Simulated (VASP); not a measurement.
# Hf (Im-3m) in VASP: notebook, part 2 of 2

VASP 6.6.1.

## (4) Single point, PBEsol

This run uses another cell than the first one, of 20.39 Å³/atom.

The input, INCAR:

```
PREC     = Accurate       # precision mode
ENCUT    = 500            # plane-wave cutoff, eV
EDIFF    = 1E-6           # SCF threshold, eV
ISMEAR   = 0              # smearing method
SIGMA    = 0.05           # smearing width, eV
LREAL    = F              # projectors in reciprocal space
LASPH    = T              # aspherical terms in the spheres
NELM     = 120            # most SCF steps
ALGO     = Normal         # electronic algorithm
ISIF     = 2              # what is computed and relaxed
LWAVE    = F              # write WAVECAR
LCHARG   = F              # write CHGCAR
GGA      = PS             # functional
NBANDS   = 11             # bands
GGA_COMPAT= F
```

The input, KPOINTS:

```
regular mesh
0
Gamma
  10 10 10
```

The input, POSCAR:

```
Hf
1.0
    1.7210999685      1.7210999685      1.7210999685
   -1.7210999685      1.7210999685      1.7210999685
   -1.7210999685     -1.7210999685      1.7210999685
Hf
1
Direct
    0.0000000000      0.0000000000      0.0000000000
```

Potentials or basis: VASP PAW PBE potentials, release 64 (Hf_pv).

Command:

```
$ cat potpaw_PBE.64/Hf_pv/POTCAR > POTCAR
$ mpirun -np 1 vasp_std > vasp.out
```

OUTCAR:

```text
PREC = Accurate
   ENCUT = 500
   EDIFF = 1E-6
   ISMEAR = 0
   LREAL = F
   LASPH = T
   NELM = 120
   ISIF = 2
   GGA = PS

 ion  position               nearest neighbor table
   1  0.000  0.000  0.000-

  LATTYP: Found a body centered cubic cell.
 ALAT       =     3.4421999370

  Lattice vectors:

 A1 = (   1.7210999685,  -1.7210999685,  -1.7210999685)
 A2 = (   1.7210999685,   1.7210999685,   1.7210999685)
 A3 = (  -1.7210999685,  -1.7210999685,   1.7210999685)

Analysis of symmetry for initial positions (statically):
=====================================================================
 Subroutine PRICEL returns:
 Original cell was already a primitive cell.

 Routine SETGRP: Setting up the symmetry group for a
 body centered cubic supercell.

 Subroutine GETGRP returns: Found 48 space group operations
 (whereof 48 operations were pure point group operations)
 out of a pool of 48 trial point group operations.

The static configuration has the point symmetry O_h .

Analysis of symmetry for dynamics (positions and initial velocities):
=====================================================================
 Subroutine PRICEL returns:
 Original cell was already a primitive cell.

 Routine SETGRP: Setting up the symmetry group for a
 body centered cubic supercell.

 Subroutine GETGRP returns: Found 48 space group operations
 (whereof 48 operations were pure point group operations)
 out of a pool of 48 trial point group operations.

The dynamic configuration has the point symmetry O_h .

 Subroutine INISYM returns: Found 48 space group operations
 (whereof 48 operations are pure point group operations),
 and found     1 'primitive' translations

----------------------------------------------------------------------------------------

                                     Primitive cell

  volume of cell :      20.3929

  direct lattice vectors                    reciprocal lattice vectors
     1.721099968  1.721099968  1.721099968     0.290511887  0.000000000  0.290511887
    -1.721099968  1.721099968  1.721099968    -0.290511887  0.290511887  0.000000000
    -1.721099968 -1.721099968  1.721099968     0.000000000 -0.290511887  0.290511887

  length of vectors
     2.981032590  2.981032590  2.981032590     0.410845851  0.410845851  0.410845851

  position of ions in fractional coordinates (direct lattice)
     0.000000000  0.000000000  0.000000000

  ion indices of the primitive-cell ions
   primitive index   ion index
                 1           1

----------------------------------------------------------------------------------------

 KPOINTS: regular mesh

Automatic generation of k-mesh.
 Grid dimensions read from file:
 generate k-points for:   10   10   10

 Generating k-lattice:

  Cartesian coordinates                     Fractional coordinates (reciprocal lattice)
     0.029051189  0.000000000  0.029051189     0.100000000  0.000000000  0.000000000
    -0.029051189  0.029051189  0.000000000     0.000000000  0.100000000  0.000000000
     0.000000000 -0.029051189  0.029051189     0.000000000  0.000000000  0.100000000

  Length of vectors
     0.041084585  0.041084585  0.041084585

  Shift w.r.t. Gamma in fractional coordinates (k-lattice)
     0.000000000  0.000000000  0.000000000

 Subroutine IBZKPT returns following result:
 ===========================================

 Found     47 irreducible k-points:

 Following reciprocal coordinates:
            Coordinates               Weight
  0.000000  0.000000  0.000000      1.000000
  0.100000  0.000000  0.000000     12.000000
  0.200000  0.000000  0.000000     12.000000
  0.300000  0.000000  0.000000     12.000000
  0.400000  0.000000  0.000000     12.000000
  0.500000  0.000000  0.000000      6.000000
[... 16 lines left out ...]
  0.100000  0.300000  0.100000      8.000000
  0.500000  0.300000  0.100000     24.000000
 [... further k-points ...]
   k-points           NKPTS =     47   k-points in BZ     NKDIM =     47   number of bands    NBANDS=     11
   number of dos      NEDOS =    301   number of ions     NIONS =      1
   total plane-waves  NPLWV =  13824
   dimension x,y,z NGX =    24 NGY =   24 NGZ =   24
   dimension x,y,z NGXF=    48 NGYF=   48 NGZF=   48
   ions per type =               1
   NGX,Y,Z   is equivalent  to a cutoff of  13.38, 13.38, 13.38 a.u.
   NGXF,Y,Z  is equivalent  to a cutoff of  26.77, 26.77, 26.77 a.u.
 SYSTEM =  unknown system
   PREC   = accura    normal or accurate (medium, high low for compatibility)
   ISTART =      0    job   : 0-new  1-cont  2-samecut
   ICHARG =      2    charge: 1-file 2-atom 10-const
   ISPIN  =      1    spin polarized calculation?
   LNONCOLLINEAR =      F non collinear calculations
   LSORBIT =      F    spin-orbit coupling
   LASPH  =      T    aspherical Exc in radial PAW
   ENCUT  =  500.0 eV  36.75 Ry    6.06 a.u.   5.44  5.44  5.44*2*pi/ulx,y,z
   NELM   =    120;   NELMIN=  2; NELMDL= -5     # of ELM steps
   EDIFF  = 0.1E-05   stopping-criterion for ELM
   LREAL  =      F    real-space projection
   EDIFFG = 0.1E-04   stopping-criterion for IOM
   NSW    =      0    number of steps for IOM
   IBRION =     -1    ionic relax: 0-MD 1-quasi-New 2-CG
   NFREE  =      0    steps in history (QN), initial steepest desc. (CG)
   ISIF   =      2    stress and relaxation
   ISYM   =      2    0-nonsym 1-usesym 2-fastsym
   POTIM  = 0.5000    time-step for ionic-motion
   TEBEG  =    0.0;   TEEND  =   0.0 temperature during run
   PSTRESS=    0.0 pullay stress
   NELECT =      10.0000    total number of electrons
   NUPDOWN=      -1.0000    fix difference up-down
   EMIN   =  10.00;   EMAX   =-10.00  energy-range for DOS
   EFERMI =   0.00;   METHOD = LEGACY
   ISMEAR =     0;   SIGMA  =   0.05  broadening in eV -4-tet -1-fermi 0-gaus
   EFERMI_NEDOS =   21; number of points for ismear=-14 and -15
   IALGO  =     38    algorithm
   IMIX   =      4    mixing-type and parameters
     AMIX     =   0.40;   BMIX     =  1.00
     AMIX_MAG =   1.60;   BMIX_MAG =  1.00
  volume/ion in A,a.u.               =      20.39       137.62
  Fermi-wavevector in a.u.,A,eV,Ry     =   1.290968  2.439575 22.675440  1.666598
  Thomas-Fermi vector in A             =   2.422767
   LORBIT       =      0    0 simple, 1 ext, 2 COOP (PROOUT), +10 PAW based schemes
   GGA     = PS    functional components
   LHFCALC =     F    Hartree Fock is set to
   AEXX    =    0.0000 exact exchange contribution
   IVDW    =     0    specifies the selected vdW correction
   LEPSILON=     F    determine dielectric tensor
   LRPA    =     F    only Hartree local field effects (RPA)
 non-spin polarized calculation
 Gauss-broadening in eV      SIGMA  =   0.05
  energy-cutoff  :      500.00
  volume of cell :       20.39
 maximum number of plane-waves:       531
 NGX is ok and might be reduce to    24

 number of electron      10.0000001 magnetization

 Free energy of the ion-electron system (eV)
  ---------------------------------------------------
  ext. energy  EPLUGINS =         0.00000000
  ---------------------------------------------------
  free energy    TOTEN  =       -10.32453349 eV

  energy without entropy =      -10.32269716  energy(sigma->0) =      -10.32361533

 E-fermi :   5.1042     XC(G=0): -11.8206

 val. band max:        5.0434755496   @ k =   0.2000  -0.4000   0.1000
 cond. band min:       5.1057217228   @ k =   0.4000   0.2000   0.0000
 fundamental gap:      0.0622461732
 Fermi energy:         5.1041776927

 k-point     1 :       0.0000    0.0000    0.0000
  band No.  band energies     occupation
      1     -24.3624      2.00000
      2     -24.3624      2.00000
      3     -24.3624      2.00000
      4      -2.2822      2.00000
      5       6.6300      0.00000
      6       6.6300      0.00000
      7       6.6300      0.00000
      8       9.7014      0.00000
      9       9.7014      0.00000
     10      18.6421      0.00000
     11      18.8237      0.00000

 k-point     2 :       0.1000    0.0000    0.0000
  band No.  band energies     occupation
      1     -24.4786      2.00000
      2     -24.3976      2.00000
      3     -24.3632      2.00000
      4      -1.8726      2.00000
      5       6.3440      0.00000
      6       6.4988      0.00000
      7       7.0394      0.00000
      8       9.2828      0.00000
      9       9.6963      0.00000
     10      18.6415      0.00000
     11      19.2105      0.00000
[... 295 lines left out ...]
 k-point    24 :       0.5000    0.3000    0.1000
  band No.  band energies     occupation
      1     -25.2765      2.00000
      2     -24.9447      2.00000
      3     -24.5417      2.00000
      4       2.9339      2.00000
      5       4.0056      2.00000
      6       5.2950      0.00000
      7       8.8181      0.00000
      8      10.2301      0.00000
      9      13.8587      0.00000
     10      15.9025      0.00000
     11      18.6579      0.00000

 [... further k-points ...]
[... 5 lines left out ...]
  --------------------------------------------------------------------------------------
  -------------------------------------------------------------------------------------
  Total        0.6129352      0.6129352      0.6129352     -0.0000000     -0.0000000      0.0000000
  in kB       48.1556043     48.1556043     48.1556043     -0.0000000     -0.0000000      0.0000000
  external PRESSURE =      48.1556043 kB  Pullay stress =       0.0000000 kB

 VOLUME and BASIS-vectors are now :
 -----------------------------------------------------------------------------
  energy-cutoff  :      500.00
  volume of cell :       20.39
      direct lattice vectors                 reciprocal lattice vectors
     1.721099968  1.721099968  1.721099968     0.290511887  0.000000000  0.290511887
    -1.721099968  1.721099968  1.721099968    -0.290511887  0.290511887  0.000000000
    -1.721099968 -1.721099968  1.721099968     0.000000000 -0.290511887  0.290511887

 POSITION                                       TOTAL-FORCE (eV/Angst)
 -----------------------------------------------------------------------------------
      0.00000      0.00000      0.00000        -0.000000      0.000000      0.000000
 -----------------------------------------------------------------------------------
    total drift:                               -0.000000     -0.000000      0.000000

  FREE ENERGIE OF THE ION-ELECTRON SYSTEM (eV)
  ---------------------------------------------------
  free  energy   TOTEN  =       -10.3245334884 eV

  energy  without entropy=      -10.3226971643  energy(sigma->0) =      -10.32361533
```

Wall time 6.1 s (1 thread of Intel Xeon 8481C, shared host); peak memory 0.14 GiB.

What came out:

```
Free energy            : -10.3245 eV
Pressure               : 4.8 GPa
Band gap on the k mesh : zero (bands 5 and 6 overlap by 2.42 eV)
```

Caveat: the cell stands under pressure; the PAW data sets were made with another functional, which shifts forces and pressure a little; spin-orbit coupling is left out, which moves the levels of the heavy elements.

## (5) Single point, PBEsol

This run uses another cell than the first one, of 18.23 Å³/atom.

The input, INCAR:

```
PREC = Accurate
ENCUT = 500
EDIFF = 1E-6
ISMEAR = 0
SIGMA = 0.05
LREAL = F
LASPH = T
NELM = 120
ALGO = Normal
ISIF = 2
LWAVE = F
LCHARG = F
GGA = PS
NBANDS = 11
GGA_COMPAT = F
```

KPOINTS is that of step 4.

The input, POSCAR:

```
Hf
1.0
    1.6579303315      1.6579303315      1.6579303315
   -1.6579303315      1.6579303315      1.6579303315
   -1.6579303315     -1.6579303315      1.6579303315
Hf
1
Direct
    0.0000000000      0.0000000000      0.0000000000
```

Potentials or basis: VASP PAW PBE potentials, release 64 (Hf_pv).

Command:

```
$ cat potpaw_PBE.64/Hf_pv/POTCAR > POTCAR
$ mpirun -np 1 vasp_std > vasp.out
```

OUTCAR:

```text
PREC = Accurate
   ENCUT = 500
   EDIFF = 1E-6
   ISMEAR = 0
   LREAL = F
   LASPH = T
   NELM = 120
   ISIF = 2
   GGA = PS

 ion  position               nearest neighbor table
   1  0.000  0.000  0.000-

  LATTYP: Found a body centered cubic cell.
 ALAT       =     3.3158606630

  Lattice vectors:

 A1 = (   1.6579303315,  -1.6579303315,  -1.6579303315)
 A2 = (   1.6579303315,   1.6579303315,   1.6579303315)
 A3 = (  -1.6579303315,  -1.6579303315,   1.6579303315)

[... 506 lines left out ...]
      3     -23.3409      2.00000
      4       3.6619      2.00000
      5       4.6230      2.00000
      6       6.1431      0.00000
      7      10.0142      0.00000
      8      11.7056      0.00000
      9      15.9018      0.00000
     10      18.2191      0.00000
     11      19.8900      0.00000

 [... further k-points ...]
[... 5 lines left out ...]
  --------------------------------------------------------------------------------------
  -------------------------------------------------------------------------------------
  Total        2.2579105      2.2579105      2.2579105      0.0000000      0.0000000      0.0000000
  in kB      198.4533688    198.4533688    198.4533688      0.0000000      0.0000000      0.0000000
  external PRESSURE =     198.4533688 kB  Pullay stress =       0.0000000 kB

 VOLUME and BASIS-vectors are now :
 -----------------------------------------------------------------------------
  energy-cutoff  :      500.00
  volume of cell :       18.23
      direct lattice vectors                 reciprocal lattice vectors
     1.657930332  1.657930332  1.657930332     0.301580827  0.000000000  0.301580827
    -1.657930332  1.657930332  1.657930332    -0.301580827  0.301580827  0.000000000
    -1.657930332 -1.657930332  1.657930332     0.000000000 -0.301580827  0.301580827

 POSITION                                       TOTAL-FORCE (eV/Angst)
 -----------------------------------------------------------------------------------
      0.00000      0.00000      0.00000        -0.000000      0.000000      0.000000
 -----------------------------------------------------------------------------------
    total drift:                                0.000000     -0.000000      0.000000

  FREE ENERGIE OF THE ION-ELECTRON SYSTEM (eV)
  ---------------------------------------------------
  free  energy   TOTEN  =       -10.1653969965 eV

  energy  without entropy=      -10.1635359729  energy(sigma->0) =      -10.16446648
```

It took 4.3 s on 1 thread of Intel Xeon 8481C, shared host; peak memory 0.14 GiB.

What came out:

| Property | Result |
| --- | --- |
| Free energy | -10.1654 eV |
| Pressure | 19.8 GPa |
| Band gap on the k mesh | zero (bands 5 and 6 overlap by 2.57 eV) |

Levels at points of the mesh, in eV from the Fermi level:
```tsv
k point	band 3	band 4	band 5	band 6	band 7	band 8
(0.00, 0.00, 0.00)	-29.04	-7.72	1.57	1.57	1.57	5.00
(0.50, 0.00, 0.00)	-29.05	-4.15	-1.01	2.05	4.97	6.20
(0.50, 0.50, 0.50)	-30.12	-3.65	-3.65	8.39	8.39	8.39
```

Caveat: the cell stands under pressure; the PAW data sets were made with another functional, which shifts forces and pressure a little; spin-orbit coupling is left out, which moves the levels of the heavy elements.

## (6) The runs side by side

| cell | gap on the mesh (eV) | pressure (GPa) |
| --- | --- | --- |
| a = 2.944 Å, angles 70.5, 109.5, 70.5°, 1 atom | none | 9.7 |
| a = 3.024 Å, angles 70.5, 109.5, 70.5°, 1 atom | none | -0.2 |
| a = 2.981 Å, angles 70.5, 109.5, 70.5°, 1 atom | none | 4.8 |
| a = 2.872 Å, angles 70.5, 109.5, 70.5°, 1 atom | none | 19.8 |

Alike in all rows: task single point; level PBEsol; potentials or basis VASP PAW PBE potentials, release 64 (Hf_pv); no spin polarisation; k mesh 10 × 10 × 10; cutoff (eV) 500; smearing gaussian 0.05 eV.

Caveats: the PAW data sets were made with another functional, which shifts forces and pressure a little; spin-orbit coupling is left out, which moves the levels of the heavy elements; the cell stands under pressure (at least some runs).

Absolute energies hang on the potentials; compare differences alone.

The gap in the log of VASP goes by the Fermi energy; the results here count the filled bands.